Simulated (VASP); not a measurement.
# GaSb (F-43m) in VASP: a series of runs, part 2 of 2

VASP 6.6.1. The steps go on from the part before.

## Step 4: Single point, PBE

INCAR reads:

```
SYSTEM = GaSb
  PREC = Accurate
  ENCUT = 500
  EDIFF = 1E-6
  ISMEAR = 0
  SIGMA = 0.01
  LREAL = .False.
  LASPH = .True.
  NELM = 120
  ALGO = Normal
  ISIF = 2
  LWAVE = .False.
  LCHARG = .False.
  GGA = PE
  NBANDS = 16
  GGA_COMPAT = .False.
```

KPOINTS reads:

```
Automatic mesh
0
Gamma
  10 10 10
  0 0 0
```

POSCAR reads:

```
GaSb
1.0
    0.0000000000      3.1067803676      3.1067803676
    3.1067803676      0.0000000000      3.1067803676
    3.1067803676      3.1067803676      0.0000000000
Ga Sb
1 1
Direct
    0.0000000000      0.0000000000      0.0000000000
    0.2500000000      0.2500000000      0.2500000000
```

Potentials or basis: VASP PAW PBE potentials, release 64 (Ga_d, Sb).

Started as:

```console
cat potpaw_PBE.64/Ga_d/POTCAR potpaw_PBE.64/Sb/POTCAR > POTCAR
mpirun -np 1 vasp_std > vasp.out
```

OUTCAR:

```text
SYSTEM = GaSb
   PREC = Accurate
   ENCUT = 500
   EDIFF = 1E-6
   ISMEAR = 0
   LREAL = .False.
   LASPH = .True.
   NELM = 120
   ISIF = 2
   GGA = PE

 ion  position               nearest neighbor table
   1  0.000  0.000  0.000-   2 2.69   2 2.69   2 2.69   2 2.69
   2  0.250  0.250  0.250-   1 2.69   1 2.69   1 2.69   1 2.69

  LATTYP: Found a face centered cubic cell.
 ALAT       =     6.2135607352

  Lattice vectors:

 A1 = (   0.0000000000,   3.1067803676,   3.1067803676)
[... 641 lines left out ...]

------------------------ aborting loop because EDIFF is reached ----------------------------------------

  FORCE on cell =-STRESS in cart. coord.  units (eV):
  Direction    XX          YY          ZZ          XY          YZ          ZX
  --------------------------------------------------------------------------------------
  -------------------------------------------------------------------------------------
  Total        0.0284491      0.0284491      0.0284491      0.0000000      0.0000000     -0.0000000
  in kB        0.7600077      0.7600077      0.7600077      0.0000000      0.0000000     -0.0000000
  external PRESSURE =       0.7600077 kB  Pullay stress =       0.0000000 kB

 VOLUME and BASIS-vectors are now :
 -----------------------------------------------------------------------------
  energy-cutoff  :      500.00
  volume of cell :       59.97
      direct lattice vectors                 reciprocal lattice vectors
     0.000000000  3.106780368  3.106780368    -0.160938316  0.160938316  0.160938316
     3.106780368  0.000000000  3.106780368     0.160938316 -0.160938316  0.160938316
     3.106780368  3.106780368  0.000000000     0.160938316  0.160938316 -0.160938316

 POSITION                                       TOTAL-FORCE (eV/Angst)
 -----------------------------------------------------------------------------------
      0.00000      0.00000      0.00000        -0.000000     -0.000000     -0.000000
      1.55339      1.55339      1.55339         0.000000      0.000000      0.000000
 -----------------------------------------------------------------------------------
    total drift:                                0.000001      0.000001      0.000001

  FREE ENERGIE OF THE ION-ELECTRON SYSTEM (eV)
  ---------------------------------------------------
  free  energy   TOTEN  =        -7.3714774208 eV

  energy  without entropy=       -7.3714619946  energy(sigma->0) =       -7.37146971
```

OSZICAR:

```text
N       E                     dE             d eps       ncg     rms          rms(c)
DAV:   1     0.817480377140E+02    0.81748E+02   -0.84144E+03  1520   0.134E+03
DAV:   2    -0.973815940773E+00   -0.82722E+02   -0.80093E+02  1816   0.297E+02
DAV:   3    -0.730252080074E+01   -0.63287E+01   -0.63168E+01  1792   0.647E+01
DAV:   4    -0.741650843198E+01   -0.11399E+00   -0.11397E+00  1936   0.987E+00
DAV:   5    -0.741922869716E+01   -0.27203E-02   -0.27202E-02  1840   0.134E+00    0.300E+00
DAV:   6    -0.738066814399E+01    0.38561E-01   -0.61318E-02  2168   0.375E+00    0.179E+00
DAV:   7    -0.736997084355E+01    0.10697E-01   -0.34028E-02  1784   0.148E+00    0.338E-01
DAV:   8    -0.737093272113E+01   -0.96188E-03   -0.42191E-03  1968   0.725E-01    0.721E-02
DAV:   9    -0.737141391938E+01   -0.48120E-03   -0.64390E-04  1760   0.198E-01    0.306E-02
DAV:  10    -0.737146117419E+01   -0.47255E-04   -0.50429E-05  1912   0.412E-02    0.858E-03
DAV:  11    -0.737147658508E+01   -0.15411E-04   -0.22662E-05  1720   0.328E-02    0.554E-03
DAV:  12    -0.737147760881E+01   -0.10237E-05   -0.16945E-06  1928   0.800E-03    0.109E-03
DAV:  13    -0.737147742083E+01    0.18798E-06   -0.64710E-08  1128   0.282E-03
   1 F= -.73714774E+01 E0= -.73714697E+01  d E =-.154262E-04
```

Run time: 28 s. Hardware: 1 thread of Intel Xeon 8481C, shared host; peak memory 0.2 GiB.

What came out:

| Property | Result |
| --- | --- |
| Free energy | -7.3715 eV |
| Pressure | 0.1 GPa |
| Band gap on the k mesh | zero (filled and empty bands touch) |

Levels at points of the mesh, in eV from the Fermi level:
```csv
k point,band 6,band 7,band 8,band 9,band 10,band 11,band 12,band 13
"(0.00, 0.00, 0.00)",-11.17,-0.29,0.00,0.00,0.00,2.78,2.78,2.78
"(0.50, 0.00, 0.00)",-9.66,-6.15,-1.08,-1.08,0.31,3.74,3.74,6.49
"(0.50, 0.50, 0.00)",-8.90,-6.61,-2.42,-2.42,0.95,1.33,8.38,8.38
```

Caveat: semilocal functionals underestimate gaps, and a narrow one can read as zero; spin-orbit coupling is left out, which moves the levels of the heavy elements.

## Step 5: Single point, PBE

INCAR reads:

```
PREC     = Accurate       # precision mode
ENCUT    = 500            # plane-wave cutoff, eV
EDIFF    = 1E-6           # SCF threshold, eV
ISMEAR   = 0              # smearing method
SIGMA    = 0.01           # smearing width, eV
LREAL    = False          # projectors in reciprocal space
LASPH    = True           # aspherical terms in the spheres
NELM     = 120            # most SCF steps
ALGO     = Normal         # electronic algorithm
ISIF     = 2              # what is computed and relaxed
LWAVE    = False          # write WAVECAR
LCHARG   = True           # write CHGCAR
GGA      = PE             # functional
LELF     = True           # ELF
LVHAR    = True         
NBANDS   = 16             # bands
GGA_COMPAT= False
```

KPOINTS reads:

```
Automatic mesh
0
Gamma
  8 8 8
```

POSCAR reads:

```
GaSb
1.0
    0.0000000000      3.1074275940      3.1074275940
    3.1074275940      0.0000000000      3.1074275940
    3.1074275940      3.1074275940      0.0000000000
Ga Sb
1 1
Direct
    0.0000000000      0.0000000000      0.0000000000
    0.2500000000      0.2500000000      0.2500000000
```

Started as:

```console
cat potpaw_PBE.64/Ga_d/POTCAR potpaw_PBE.64/Sb/POTCAR > POTCAR
mpirun -np 1 vasp_std > vasp.out
```

Wall time 58 s (1 thread of AMD EPYC 7R43 (Zen 3), shared host); peak memory 0.15 GiB.

The run converged. Its results:

| Property | Result |
| --- | --- |
| Free energy | -7.3663 eV |
| Pressure | 0.1 GPa |
| Band gap on the k mesh | zero (filled and empty bands touch) |

Levels at points of the mesh, in eV from the Fermi level:
| k point | band 7 | band 8 | band 9 | band 10 | band 11 | band 12 |
| --- | --- | --- | --- | --- | --- | --- |
| (0.00, 0.00, 0.00) | -0.30 | 0.00 | 0.00 | 0.00 | 2.78 | 2.78 |
| (0.50, 0.00, 0.00) | -6.14 | -1.08 | -1.08 | 0.31 | 3.74 | 3.74 |
| (0.50, 0.50, 0.00) | -6.61 | -2.42 | -2.42 | 0.95 | 1.34 | 8.37 |

Caveat: semilocal functionals underestimate gaps, and a narrow one can read as zero; spin-orbit coupling is left out, which moves the levels of the heavy elements.

## Step 6: Summary

```csv
k mesh,smearing,gap on the mesh (eV),pressure (GPa)
10 × 10 × 10,gaussian 0.1 eV,none,0.1
10 × 10 × 10,gaussian 0.01 eV,none,0.1
8 × 8 × 8,gaussian 0.01 eV,none,0.1
```

Alike in all rows: task single point; level PBE; potentials or basis VASP PAW PBE potentials, release 64 (Ga_d, Sb); no spin polarisation; cell as given; cutoff (eV) 500.

Caveats: semilocal functionals underestimate gaps, and a narrow one can read as zero; spin-orbit coupling is left out, which moves the levels of the heavy elements.

Total energies depend on the potentials used, so only differences within one code and one set of settings carry meaning.
